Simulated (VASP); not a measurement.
# Te2Mo in VASP: relaxation of the atoms with PBEsol

Aim: the relaxation of the atoms of Te2Mo with PBEsol.

Everything below comes from runs of VASP 6.6.1. Logs are shortened: lines on timing, memory, paths and dates and some standing lists are left out, and cuts for length are marked.

## (1) The cell of the first run

The cell holds a sheet with vacuum, 3 atoms: a = 3.518 Å, b = 3.518 Å, c = 18.000 Å, α = 90.00°, β = 90.00°, γ = 120.00°.

## (2) Relaxation of the atoms, PBEsol

Input file INCAR:

```
ALGO     = Normal         # electronic algorithm
EDIFF    = 1E-6           # SCF threshold, eV
EDIFFG   = -0.003         # ionic threshold
ENCUT    = 520            # plane-wave cutoff, eV
GGA      = PS             # functional
IBRION   = 2              # ionic algorithm
ISIF     = 2              # what is computed and relaxed
ISMEAR   = 0              # smearing method
LASPH    = T              # aspherical terms in the spheres
LCHARG   = F              # write CHGCAR
LREAL    = F              # projectors in reciprocal space
LWAVE    = F              # write WAVECAR
NELM     = 100            # most SCF steps
NSW      = 80             # ionic steps
PREC     = Accurate       # precision mode
SIGMA    = 0.05           # smearing width, eV
```

Input file KPOINTS:

```
k-points
0
Gamma
  12 12 1
```

Input file POSCAR:

```
Te2Mo
1.0
    3.5182000000      0.0000000000      0.0000000000
   -1.7591000000      3.0468505756      0.0000000000
    0.0000000000      0.0000000000     18.0000000000
Mo Te
1 2
Direct
    0.0000000000      0.0000000000      0.5000000000
    0.3333330000      0.6666670000      0.6005560000
    0.3333330000      0.6666670000      0.3994440000
```

Potentials or basis: VASP PAW PBE potentials, release 64 (Mo_sv, Te).

Launch:

```console
$ cat potpaw_PBE.64/Mo_sv/POTCAR potpaw_PBE.64/Te/POTCAR > POTCAR
$ mpirun -np 1 vasp_std > vasp.out
```

OUTCAR:

```text
EDIFF = 1E-6
   EDIFFG = -0.003
   ENCUT = 520
   GGA = PS
   IBRION = 2
   ISIF = 2
   ISMEAR = 0
   LASPH = T
   LREAL = F
   NELM = 100
   NSW = 80
   PREC = Accurate

 ion  position               nearest neighbor table
   1  0.000  0.000  0.500-   2 2.72   3 2.72   2 2.72   3 2.72   2 2.72   3 2.72
   2  0.333  0.667  0.601-   1 2.72   1 2.72   1 2.72   3 3.62
   3  0.333  0.667  0.399-   1 2.72   1 2.72   1 2.72   2 3.62

  LATTYP: Found a hexagonal cell.
 ALAT       =     3.5182000000
 C/A-ratio  =     5.1162526292

  Lattice vectors:

 A1 = (   3.5182000000,   0.0000000000,   0.0000000000)
 A2 = (  -1.7591000000,   3.0468505756,   0.0000000000)
 A3 = (   0.0000000000,   0.0000000000,  18.0000000000)

Analysis of symmetry for initial positions (statically):
=====================================================================
 Subroutine PRICEL returns:
 Original cell was already a primitive cell.

 Routine SETGRP: Setting up the symmetry group for a
 hexagonal supercell.

 Subroutine GETGRP returns: Found 12 space group operations
 (whereof 12 operations were pure point group operations)
 out of a pool of 24 trial point group operations.

The static configuration has the point symmetry D_3h.

Analysis of symmetry for dynamics (positions and initial velocities):
=====================================================================
 Subroutine PRICEL returns:
 Original cell was already a primitive cell.

 Routine SETGRP: Setting up the symmetry group for a
 hexagonal supercell.

 Subroutine GETGRP returns: Found 12 space group operations
 (whereof 12 operations were pure point group operations)
 out of a pool of 24 trial point group operations.

The dynamic configuration has the point symmetry D_3h.

 Subroutine INISYM returns: Found 12 space group operations
 (whereof 12 operations are pure point group operations),
 and found     1 'primitive' translations

----------------------------------------------------------------------------------------

                                     Primitive cell

  volume of cell :     192.9497

  direct lattice vectors                    reciprocal lattice vectors
     3.518200000  0.000000000  0.000000000     0.284236257  0.164103880  0.000000000
    -1.759100000  3.046850576  0.000000000     0.000000000  0.328207759  0.000000000
     0.000000000  0.000000000 18.000000000     0.000000000  0.000000000  0.055555556

  length of vectors
     3.518200000  3.518200000 18.000000000     0.328207759  0.328207759  0.055555556

[... 68 lines left out ...]
   ISTART =      0    job   : 0-new  1-cont  2-samecut
   ICHARG =      2    charge: 1-file 2-atom 10-const
   ISPIN  =      1    spin polarized calculation?
   LNONCOLLINEAR =      F non collinear calculations
   LSORBIT =      F    spin-orbit coupling
   LASPH  =      T    aspherical Exc in radial PAW
   ENCUT  =  520.0 eV  38.22 Ry    6.18 a.u.   6.54  6.54 33.47*2*pi/ulx,y,z
   NELM   =    100;   NELMIN=  2; NELMDL= -5     # of ELM steps
   EDIFF  = 0.1E-05   stopping-criterion for ELM
   LREAL  =      F    real-space projection
   EDIFFG = -.3E-02   stopping-criterion for IOM
   NSW    =     80    number of steps for IOM
   IBRION =      2    ionic relax: 0-MD 1-quasi-New 2-CG
   NFREE  =      1    steps in history (QN), initial steepest desc. (CG)
   ISIF   =      2    stress and relaxation
   ISYM   =      2    0-nonsym 1-usesym 2-fastsym
   POTIM  = 0.5000    time-step for ionic-motion
   TEBEG  =    0.0;   TEEND  =   0.0 temperature during run
   PSTRESS=    0.0 pullay stress
   NELECT =      26.0000    total number of electrons
   NUPDOWN=      -1.0000    fix difference up-down
   EMIN   =  10.00;   EMAX   =-10.00  energy-range for DOS
   EFERMI =   0.00;   METHOD = LEGACY
   ISMEAR =     0;   SIGMA  =   0.05  broadening in eV -4-tet -1-fermi 0-gaus
   EFERMI_NEDOS =   21; number of points for ismear=-14 and -15
   IALGO  =     38    algorithm
   IMIX   =      4    mixing-type and parameters
     AMIX     =   0.40;   BMIX     =  1.00
     AMIX_MAG =   1.60;   BMIX_MAG =  1.00
  volume/ion in A,a.u.               =      64.32       434.03
  Fermi-wavevector in a.u.,A,eV,Ry     =   0.839301  1.586049  9.584306  0.704427
  Thomas-Fermi vector in A             =   1.953497
   LORBIT       =      0    0 simple, 1 ext, 2 COOP (PROOUT), +10 PAW based schemes
   GGA     = PS    functional components
   LHFCALC =     F    Hartree Fock is set to
   AEXX    =    0.0000 exact exchange contribution
   IVDW    =     0    specifies the selected vdW correction
   LEPSILON=     F    determine dielectric tensor
   LRPA    =     F    only Hartree local field effects (RPA)
 conjugate gradient relaxation of ions
 non-spin polarized calculation
 Gauss-broadening in eV      SIGMA  =   0.05
  energy-cutoff  :      520.00
  volume of cell :      192.95
 maximum number of plane-waves:      5247
 NGX is ok and might be reduce to    28

--------------------------------------- Ionic step        1  -------------------------------------------

 number of electron      25.9999998 magnetization

 Free energy of the ion-electron system (eV)
  ---------------------------------------------------
  ext. energy  EPLUGINS =         0.00000000
  ---------------------------------------------------
  free energy    TOTEN  =       -19.60728290 eV

  energy without entropy =      -19.60728290  energy(sigma->0) =      -19.60728290

------------------------ aborting loop because EDIFF is reached ----------------------------------------

  FORCE on cell =-STRESS in cart. coord.  units (eV):
  Direction    XX          YY          ZZ          XY          YZ          ZX
  --------------------------------------------------------------------------------------
  -------------------------------------------------------------------------------------
  Total       -0.8315783     -0.8315783     -0.7571255      0.0000000      0.0000000      0.0000000
  in kB       -6.9050931     -6.9050931     -6.2868673      0.0000000      0.0000000      0.0000000
  external PRESSURE =      -6.6990178 kB  Pullay stress =       0.0000000 kB
[... 61 lines left out ...]
--------------------------------------- Ionic step        3  -------------------------------------------

 number of electron      25.9999997 magnetization

 Free energy of the ion-electron system (eV)
  ---------------------------------------------------
  ext. energy  EPLUGINS =         0.00000000
  ---------------------------------------------------
  free energy    TOTEN  =       -19.61039013 eV

  energy without entropy =      -19.61039013  energy(sigma->0) =      -19.61039013

 E-fermi :   0.3605     XC(G=0):  -4.6470

 val. band max:        0.0096077002   @ k =   0.3333   0.3333   0.0000
 cond. band min:       1.1453945478   @ k =   0.3333   0.3333   0.0000
 fundamental gap:      1.1357868477
 Fermi energy:         0.3604974603

 k-point     1 :       0.0000    0.0000    0.0000
  band No.  band energies     occupation
      1     -60.5336      2.00000
      2     -34.7322      2.00000
      3     -34.6006      2.00000
      4     -34.6006      2.00000
      5     -12.6837      2.00000
      6     -11.6969      2.00000
[... 399 lines left out ...]
  FREE ENERGIE OF THE ION-ELECTRON SYSTEM (eV)
  ---------------------------------------------------
  free  energy   TOTEN  =       -19.6103901310 eV

  energy  without entropy=      -19.6103901310  energy(sigma->0) =      -19.61039013

 reached required accuracy - stopping structural energy minimisation
```

OSZICAR:

```text
N       E                     dE             d eps       ncg     rms          rms(c)
DAV:   1     0.131464835871E+03    0.13146E+03   -0.13168E+04   918   0.120E+03
DAV:   2    -0.118325687721E+02   -0.14330E+03   -0.14059E+03   848   0.230E+02
DAV:   3    -0.202049608561E+02   -0.83724E+01   -0.83364E+01   927   0.499E+01
[... 29 lines left out ...]
DAV:   2    -0.196103968928E+02   -0.59689E-04   -0.11726E-03   677   0.183E-01    0.731E-02
DAV:   3    -0.196103910086E+02    0.58843E-05   -0.13309E-04   821   0.665E-02    0.373E-02
DAV:   4    -0.196103950593E+02   -0.40507E-05   -0.89654E-05   695   0.481E-02    0.264E-02
DAV:   5    -0.196103898599E+02    0.51994E-05   -0.36437E-05   712   0.331E-02    0.210E-03
DAV:   6    -0.196103901310E+02   -0.27105E-06   -0.11022E-06   451   0.685E-03
   3 F= -.19610390E+02 E0= -.19610390E+02  d E =-.310723E-02
```

CONTCAR:

```text
Te2Mo
   1.00000000000000
     3.5182000000000002    0.0000000000000000    0.0000000000000000
    -1.7591000000000001    3.0468505756000002    0.0000000000000000
     0.0000000000000000    0.0000000000000000   18.0000000000000000
  Mo              Te
     1     2
Direct
     0.0000000000000000    0.0000000000000000    0.5000000000000000
     0.3333330000000032    0.6666669999999968    0.5997366753195538
     0.3333330000000032    0.6666669999999968    0.4002633246804462

  0.00000000E+00  0.00000000E+00  0.00000000E+00
  0.00000000E+00  0.00000000E+00  0.00000000E+00
  0.00000000E+00  0.00000000E+00  0.00000000E+00
```

It took 2.4 min on 1 thread of Intel Xeon (Emerald Rapids), shared host; peak memory 0.37 GiB.

Results:

```yaml
Free_energy: -19.6104 eV
Energy_gained_by_relaxing: 1.0 meV/atom
Ionic_steps: 3
Band_gap_on_the_k_mesh: 1.14 eV
```

Forces in eV/Å, atoms in the order of the input:
```
Mo   0.000  0.000  0.000
Te   0.000  0.000 -0.002
Te   0.000  0.000  0.002
```

The path:
```
step  energy change (eV)  largest force (eV/Å)  pressure (GPa)
   1              0.0000                0.2060           -0.67
   2             -0.0028                0.0697           -0.43
   3             -0.0031                0.0022           -0.32
```

Final structure:
```
Mo Te
1.0
     3.51820    0.00000    0.00000
    -1.75910    3.04685    0.00000
     0.00000    0.00000   18.00000
Mo Te
1 2
Direct
  0.00000 0.00000 0.50000
  0.33333 0.66667 0.59974
  0.33333 0.66667 0.40026
```

Caveat: the PAW data sets were made with another functional, which shifts forces and pressure a little; spin-orbit coupling is left out, which moves the levels of the heavy elements.
